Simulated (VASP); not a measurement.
# GaP (Imm2) in VASP: notebook

GaP is run at these levels: PBE; tasks: single point.

Everything below comes from runs of VASP 6.6.1. Logs are shortened: lines on timing, memory, paths and dates and some standing lists are left out, and cuts for length are marked.

## 1. The cell of the first run

The structure is orthorhombic, space group Imm2 (No. 44). Conventional cell: a = 3.816 Å, b = 3.893 Å, c = 5.450 Å, α = 90.00°, β = 90.00°, γ = 90.00°. Ga (site symmetry mm2) has 4 P at 2.34 to 2.38 Å within 3.1 Å. P (site symmetry mm2) has 4 Ga at 2.34 to 2.38 Å within 3.1 Å.

## 2. Single point, PBE (strain -0.0200 x Voigt [0, 0, 0, 0, 0, 1])

INCAR reads:

```
PREC = Accurate ; ENCUT = 520
EDIFF = 1E-6 ; ISMEAR = 0
SIGMA = 0.05 ; LREAL = F
LASPH = T ; NELM = 60
ALGO = Normal ; ISIF = 2
LWAVE = F ; LCHARG = F
GGA = PE ; NBANDS = 16
```

KPOINTS reads:

```
regular mesh
0
Gamma
  8 8 8
```

POSCAR reads:

```
GaP
1.0
   -0.0272525000      2.7252500000      2.7252500000
    2.7252500000     -0.0272525000      2.7252500000
    2.6979975000      2.6979975000      0.0000000000
Ga P
1 1
Direct
    0.0000000000      0.0000000000      0.0000000000
    0.7500000000      0.7500000000      0.7500000000
```

Potentials or basis: VASP PAW PBE potentials, release 64 (Ga_d, P).

Launch:

```console
> cat potpaw_PBE.64/Ga_d/POTCAR potpaw_PBE.64/P/POTCAR > POTCAR
> mpirun -np 1 vasp_std > vasp.out
```

OUTCAR:

```text
PREC = Accurate
   ENCUT = 520
   EDIFF = 1E-6
   ISMEAR = 0
   LREAL = F
   LASPH = T
   NELM = 60
   ISIF = 2
   GGA = PE

 ion  position               nearest neighbor table
   1  0.000  0.000  0.000-   2 2.34   2 2.34   2 2.38   2 2.38
   2  0.750  0.750  0.750-   1 2.34   1 2.34   1 2.38   1 2.38

  LATTYP: Found a body centered orthorhombic cell.
 ALAT       =     3.8155446557
 B/A-ratio  =     1.0202020202
 C/A-ratio  =     1.4284985479

  Lattice vectors:

 A1 = (   0.0272525000,  -2.7252500000,  -2.7252500000)
 A2 = (  -0.0272525000,   2.7252500000,  -2.7252500000)
 A3 = (   2.7252500000,  -0.0272525000,   2.7252500000)

Analysis of symmetry for initial positions (statically):
=====================================================================
 Subroutine PRICEL returns:
 Original cell was already a primitive cell.

 Routine SETGRP: Setting up the symmetry group for a
 body centered orthorhombic supercell.

 Subroutine GETGRP returns: Found  4 space group operations
 (whereof  4 operations were pure point group operations)
 out of a pool of  8 trial point group operations.

The static configuration has the point symmetry C_2v.

Analysis of symmetry for dynamics (positions and initial velocities):
=====================================================================
 Subroutine PRICEL returns:
 Original cell was already a primitive cell.

 Routine SETGRP: Setting up the symmetry group for a
 body centered orthorhombic supercell.

 Subroutine GETGRP returns: Found  4 space group operations
 (whereof  4 operations were pure point group operations)
 out of a pool of  8 trial point group operations.

The dynamic configuration has the point symmetry C_2v.

 Subroutine INISYM returns: Found  4 space group operations
 (whereof  4 operations are pure point group operations),
 and found     1 'primitive' translations

----------------------------------------------------------------------------------------

                                     Primitive cell

  volume of cell :      40.4767

  direct lattice vectors                    reciprocal lattice vectors
    -0.027252500  2.725250000  2.725250000    -0.181652878  0.181652878  0.183469406
     2.725250000 -0.027252500  2.725250000     0.181652878 -0.181652878  0.183469406
     2.697997500  2.697997500  0.000000000     0.185322633  0.185322633 -0.183469406

  length of vectors
     3.854181862  3.854181862  3.815544656     0.315684271  0.315684271  0.319921834

  position of ions in fractional coordinates (direct lattice)
     0.000000000  0.000000000  0.000000000
     0.750000000  0.750000000  0.750000000

  ion indices of the primitive-cell ions
   primitive index   ion index
                 1           1
                 2           2

----------------------------------------------------------------------------------------

 KPOINTS: regular mesh

Automatic generation of k-mesh.
 Grid dimensions read from file:
 generate k-points for:    8    8    8

 Generating k-lattice:

  Cartesian coordinates                     Fractional coordinates (reciprocal lattice)
    -0.022706610  0.022706610  0.022933676     0.125000000  0.000000000  0.000000000
     0.022706610 -0.022706610  0.022933676     0.000000000  0.125000000  0.000000000
     0.023165329  0.023165329 -0.022933676     0.000000000  0.000000000  0.125000000

  Length of vectors
     0.039460534  0.039460534  0.039990229

  Shift w.r.t. Gamma in fractional coordinates (k-lattice)
     0.000000000  0.000000000  0.000000000

 Subroutine IBZKPT returns following result:
 ===========================================

 Found     95 irreducible k-points:

 Following reciprocal coordinates:
            Coordinates               Weight
  0.000000  0.000000  0.000000      1.000000
  0.125000  0.000000  0.000000      4.000000
  0.250000  0.000000  0.000000      4.000000
  0.375000  0.000000  0.000000      4.000000
  0.500000  0.000000  0.000000      2.000000
  0.125000  0.125000  0.000000      2.000000
[... 16 lines left out ...]
  0.125000  0.000000  0.125000      4.000000
  0.250000  0.000000  0.125000      8.000000
 [... further k-points ...]
   k-points           NKPTS =     95   k-points in BZ     NKDIM =     95   number of bands    NBANDS=     16
   number of dos      NEDOS =    301   number of ions     NIONS =      2
   total plane-waves  NPLWV =  25200
   dimension x,y,z NGX =    30 NGY =   30 NGZ =   28
   dimension x,y,z NGXF=    60 NGYF=   60 NGZF=   56
   ions per type =               1   1
   NGX,Y,Z   is equivalent  to a cutoff of  12.94, 12.94, 12.20 a.u.
   NGXF,Y,Z  is equivalent  to a cutoff of  25.88, 25.88, 24.40 a.u.
 SYSTEM =  unknown system
   PREC   = accura    normal or accurate (medium, high low for compatibility)
   ISTART =      0    job   : 0-new  1-cont  2-samecut
   ICHARG =      2    charge: 1-file 2-atom 10-const
   ISPIN  =      1    spin polarized calculation?
   LNONCOLLINEAR =      F non collinear calculations
   LSORBIT =      F    spin-orbit coupling
   LASPH  =      T    aspherical Exc in radial PAW
   ENCUT  =  520.0 eV  38.22 Ry    6.18 a.u.   7.17  7.17  7.09*2*pi/ulx,y,z
   NELM   =     60;   NELMIN=  2; NELMDL= -5     # of ELM steps
   EDIFF  = 0.1E-05   stopping-criterion for ELM
   LREAL  =      F    real-space projection
[... 7 lines left out ...]
   TEBEG  =    0.0;   TEEND  =   0.0 temperature during run
   PSTRESS=    0.0 pullay stress
   NELECT =      18.0000    total number of electrons
   NUPDOWN=      -1.0000    fix difference up-down
   EMIN   =  10.00;   EMAX   =-10.00  energy-range for DOS
   EFERMI =   0.00;   METHOD = LEGACY
   ISMEAR =     0;   SIGMA  =   0.05  broadening in eV -4-tet -1-fermi 0-gaus
   EFERMI_NEDOS =   21; number of points for ismear=-14 and -15
   IALGO  =     38    algorithm
   IMIX   =      4    mixing-type and parameters
     AMIX     =   0.40;   BMIX     =  1.00
     AMIX_MAG =   1.60;   BMIX_MAG =  1.00
  volume/ion in A,a.u.               =      20.24       136.58
  Fermi-wavevector in a.u.,A,eV,Ry     =   1.249579  2.361362 21.244793  1.561448
  Thomas-Fermi vector in A             =   2.383613
   LORBIT       =      0    0 simple, 1 ext, 2 COOP (PROOUT), +10 PAW based schemes
   GGA     = PE    functional components
   LHFCALC =     F    Hartree Fock is set to
   AEXX    =    0.0000 exact exchange contribution
   IVDW    =     0    specifies the selected vdW correction
   LEPSILON=     F    determine dielectric tensor
   LRPA    =     F    only Hartree local field effects (RPA)
 non-spin polarized calculation
 Gauss-broadening in eV      SIGMA  =   0.05
  energy-cutoff  :      520.00
  volume of cell :       40.48
 maximum number of plane-waves:      1103
 NGX is ok and might be reduce to    30
   NGX = 15   NGY = 15   NGZ = 15

 number of electron      17.9999999 magnetization

 Free energy of the ion-electron system (eV)
  ---------------------------------------------------
  ext. energy  EPLUGINS =         0.00000000
  ---------------------------------------------------
  free energy    TOTEN  =        -9.11147564 eV

  energy without entropy =       -9.11147564  energy(sigma->0) =       -9.11147564

 E-fermi :   4.9835     XC(G=0):  -9.8335

 val. band max:        4.6860519259   @ k =   0.0000   0.0000   0.0000
 cond. band min:       6.2416641548   @ k =  -0.0000  -0.0000   0.5000
 fundamental gap:      1.5556122289
 Fermi energy:         4.9835478512

 k-point     1 :       0.0000    0.0000    0.0000
  band No.  band energies     occupation
      1      -9.9011      2.00000
      2      -9.8990      2.00000
      3      -9.8961      2.00000
      4      -9.7989      2.00000
      5      -9.7987      2.00000
      6      -7.8398      2.00000
[... 8 lines left out ...]
     15      14.4417      0.00000
     16      14.4455      0.00000

 k-point     2 :       0.1250    0.0000    0.0000
  band No.  band energies     occupation
      1      -9.9109      2.00000
      2      -9.8966      2.00000
      3      -9.8931      2.00000
      4      -9.7990      2.00000
      5      -9.7986      2.00000
      6      -7.6412      2.00000
[... 8 lines left out ...]
     15      13.8778      0.00000
     16      14.3417      0.00000

 k-point     3 :       0.2500    0.0000    0.0000
  band No.  band energies     occupation
      1      -9.9403      2.00000
      2      -9.8868      2.00000
      3      -9.8838      2.00000
      4      -9.7981      2.00000
      5      -9.7970      2.00000
      6      -7.0793      2.00000
[... 8 lines left out ...]
     15      13.7423      0.00000
     16      14.6243      0.00000

 k-point     4 :       0.3750    0.0000    0.0000
  band No.  band energies     occupation
      1      -9.9667      2.00000
      2      -9.8791      2.00000
      3      -9.8765      2.00000
      4      -9.7950      2.00000
      5      -9.7932      2.00000
      6      -6.3004      2.00000
[... 8 lines left out ...]
     15      14.7867      0.00000
     16      14.9396      0.00000

 k-point     5 :       0.5000    0.0000    0.0000
  band No.  band energies     occupation
      1      -9.9770      2.00000
      2      -9.8766      2.00000
      3      -9.8742      2.00000
      4      -9.7929      2.00000
      5      -9.7909      2.00000
      6      -5.8285      2.00000
[... 8 lines left out ...]
     15      16.1908      0.00000
     16      16.4137      0.00000

 k-point     6 :       0.1250    0.1250    0.0000
  band No.  band energies     occupation
      1      -9.9215      2.00000
      2      -9.8922      2.00000
      3      -9.8867      2.00000
      4      -9.8030      2.00000
      5      -9.7955      2.00000
      6      -7.5703      2.00000
[... 8 lines left out ...]
     15      14.6898      0.00000
     16      14.7326      0.00000

 k-point     7 :       0.2500    0.1250    0.0000
  band No.  band energies     occupation
      1      -9.9449      2.00000
      2      -9.8820      2.00000
      3      -9.8784      2.00000
      4      -9.8062      2.00000
      5      -9.7924      2.00000
      6      -7.1237      2.00000
[... 8 lines left out ...]
     15      14.7344      0.00000
     16      15.7732      0.00000

 k-point     8 :       0.3750    0.1250    0.0000
  band No.  band energies     occupation
      1      -9.9677      2.00000
      2      -9.8733      2.00000
      3      -9.8725      2.00000
      4      -9.8047      2.00000
      5      -9.7895      2.00000
      6      -6.3960      2.00000
[... 8 lines left out ...]
     15      15.5211      0.00000
     16      15.6232      0.00000

 k-point     9 :       0.5000    0.1250    0.0000
  band No.  band energies     occupation
      1      -9.9795      2.00000
      2      -9.8706      2.00000
      3      -9.8703      2.00000
      4      -9.7994      2.00000
      5      -9.7896      2.00000
      6      -5.7423      2.00000
[... 8 lines left out ...]
     15      16.4056      0.00000
     16      16.6247      0.00000
[... 172 lines left out ...]
 k-point    19 :       0.5000    0.3750    0.0000
  band No.  band energies     occupation
      1     -10.0085      2.00000
      2      -9.8426      2.00000
      3      -9.8395      2.00000
      4      -9.8269      2.00000
      5      -9.7800      2.00000
      6      -5.1026      2.00000
[... 8 lines left out ...]
     15      16.6777      0.00000
     16      17.9308      0.00000

 k-point    20 :      -0.3750    0.3750    0.0000
  band No.  band energies     occupation
      1     -10.0003      2.00000
      2      -9.8495      2.00000
      3      -9.8466      2.00000
      4      -9.8184      2.00000
      5      -9.7858      2.00000
      6      -4.9536      2.00000
[... 8 lines left out ...]
     15      15.1151      0.00000
     16      19.3880      0.00000

 k-point    21 :       0.5000    0.5000    0.0000
  band No.  band energies     occupation
      1     -10.0165      2.00000
      2      -9.8378      2.00000
      3      -9.8347      2.00000
      4      -9.8291      2.00000
      5      -9.7770      2.00000
      6      -4.8772      2.00000
[... 8 lines left out ...]
     15      17.0555      0.00000
     16      17.6367      0.00000

 k-point    22 :      -0.0000   -0.0000    0.1250
  band No.  band energies     occupation
      1      -9.9148      2.00000
      2      -9.8943      2.00000
      3      -9.8913      2.00000
      4      -9.7989      2.00000
      5      -9.7989      2.00000
      6      -7.6336      2.00000
[... 8 lines left out ...]
     15      13.8121      0.00000
     16      14.3922      0.00000

 k-point    23 :       0.1250    0.0000    0.1250
  band No.  band energies     occupation
      1      -9.9218      2.00000
      2      -9.8896      2.00000
      3      -9.8890      2.00000
      4      -9.8029      2.00000
      5      -9.7957      2.00000
      6      -7.5701      2.00000
[... 8 lines left out ...]
     15      14.6856      0.00000
     16      14.7282      0.00000

 k-point    24 :       0.2500    0.0000    0.1250
  band No.  band energies     occupation
      1      -9.9435      2.00000
      2      -9.8826      2.00000
      3      -9.8792      2.00000
      4      -9.8058      2.00000
      5      -9.7929      2.00000
      6      -7.1302      2.00000
[... 8 lines left out ...]
     15      14.7071      0.00000
     16      15.8302      0.00000

 [... further k-points ...]
[... 5 lines left out ...]
  --------------------------------------------------------------------------------------
  -------------------------------------------------------------------------------------
  Total        0.6288763      0.6288763      0.6240436      0.4597138      0.0000000      0.0000000
  in kB       24.8925983     24.8925983     24.7013061     18.1966952      0.0000000      0.0000000
  external PRESSURE =      24.8288342 kB  Pullay stress =       0.0000000 kB

 VOLUME and BASIS-vectors are now :
 -----------------------------------------------------------------------------
  energy-cutoff  :      520.00
  volume of cell :       40.48
      direct lattice vectors                 reciprocal lattice vectors
    -0.027252500  2.725250000  2.725250000    -0.181652878  0.181652878  0.183469406
     2.725250000 -0.027252500  2.725250000     0.181652878 -0.181652878  0.183469406
     2.697997500  2.697997500  0.000000000     0.185322633  0.185322633 -0.183469406

 POSITION                                       TOTAL-FORCE (eV/Angst)
 -----------------------------------------------------------------------------------
      0.00000      0.00000      0.00000         0.000000      0.000000      0.155326
      4.04700      4.04700      4.08788         0.000000      0.000000     -0.155326
 -----------------------------------------------------------------------------------
    total drift:                               -0.000001     -0.000001      0.000074

  FREE ENERGIE OF THE ION-ELECTRON SYSTEM (eV)
  ---------------------------------------------------
  free  energy   TOTEN  =        -9.1114756434 eV

  energy  without entropy=       -9.1114756434  energy(sigma->0) =       -9.11147564
```

Wall time 39 s (1 thread of AMD EPYC 7R13 (Zen 3), shared host); peak memory 0.17 GiB.

What came out:

```
Free energy            : -9.1115 eV
Pressure               : 2.5 GPa
Largest force          : 0.155 eV/Å
Band gap on the k mesh : 1.56 eV (least direct gap 1.78 eV)
```

Forces in eV/Å, atoms in the order of the input:
```
Ga   0.000  0.000  0.155
P    0.000  0.000 -0.155
```

Stress tensor (GPa, compression positive):
```
2.49 1.82 0.00
1.82 2.49 0.00
0.00 0.00 2.47
```

Caveat: the cell differs from its parent crystal (strain -0.0200 x Voigt [0, 0, 0, 0, 0, 1]).

## 3. Single point, PBE (strain +0.0150 x Voigt [0, 0, 0, 0, 0, 1])

INCAR reads:

```
SYSTEM = GaP
PREC     = Accurate       ! precision mode
ENCUT    = 520            ! plane-wave cutoff, eV
EDIFF    = 1E-6           ! SCF threshold, eV
ISMEAR   = 0              ! smearing method
SIGMA    = 0.05           ! smearing width, eV
LREAL    = .False.        ! projectors in reciprocal space
LASPH    = .True.         ! aspherical terms in the spheres
NELM     = 100            ! most SCF steps
ALGO     = Normal         ! electronic algorithm
ISIF     = 2              ! what is computed and relaxed
LWAVE    = .False.        ! write WAVECAR
LCHARG   = .False.        ! write CHGCAR
GGA      = PE             ! functional
NBANDS   = 16             ! bands
```

KPOINTS reads:

```
Automatic mesh
0
Gamma
  8 8 8
  0 0 0
```

POSCAR reads:

```
GaP
1.0
    0.0204393750      2.7252500000      2.7252500000
    2.7252500000      0.0204393750      2.7252500000
    2.7456893750      2.7456893750      0.0000000000
Ga P
1 1
Direct
    0.0000000000      0.0000000000      0.0000000000
    0.7500000000      0.7500000000      0.7500000000
```

Potentials or basis: VASP PAW PBE potentials, release 64 (Ga_d, P).

Launch:

```console
> cat potpaw_PBE.64/Ga_d/POTCAR potpaw_PBE.64/P/POTCAR > POTCAR
> mpirun -np 1 vasp_std > vasp.out
```

Wall time 43 s (1 thread of AMD EPYC 7R13 (Zen 3), shared host); peak memory 0.18 GiB.

It converged, with:

- Free energy: -9.1135 eV
- Pressure: 2.5 GPa
- Largest force: 0.116 eV/Å
- Band gap on the k mesh: 1.59 eV (least direct gap 1.79 eV)

Forces in eV/Å, atoms in the order of the input:
```
Ga   0.000  0.000 -0.116
P    0.000  0.000  0.116
```

Stress tensor (GPa, compression positive):
```
 2.46 -1.36  0.00
-1.36  2.46  0.00
 0.00  0.00  2.45
```

Levels at points of the mesh, in eV from the valence-band top:
| k point | band 6 | band 7 | band 8 | band 9 | band 10 | band 11 | band 12 | band 13 |
| --- | --- | --- | --- | --- | --- | --- | --- | --- |
| (0.00, 0.00, 0.00) | -12.52 | -0.05 | -0.03 | 0.00 | 1.79 | 3.76 | 3.87 | 3.97 |
| (0.50, 0.00, 0.00) | -10.41 | -6.67 | -1.18 | -1.17 | 1.59 | 4.61 | 4.73 | 8.23 |
| (0.50, 0.50, 0.00) | -9.55 | -6.78 | -2.78 | -2.63 | 1.59 | 1.84 | 10.55 | 10.59 |
| (0.00, 0.00, 0.50) | -10.49 | -6.65 | -1.11 | -1.11 | 1.71 | 4.67 | 4.79 | 8.29 |
| (0.50, 0.00, 0.50) | -9.55 | -6.78 | -2.71 | -2.71 | 1.63 | 1.80 | 10.53 | 10.56 |

Caveat: the cell differs from its parent crystal (strain +0.0150 x Voigt [0, 0, 0, 0, 0, 1]).
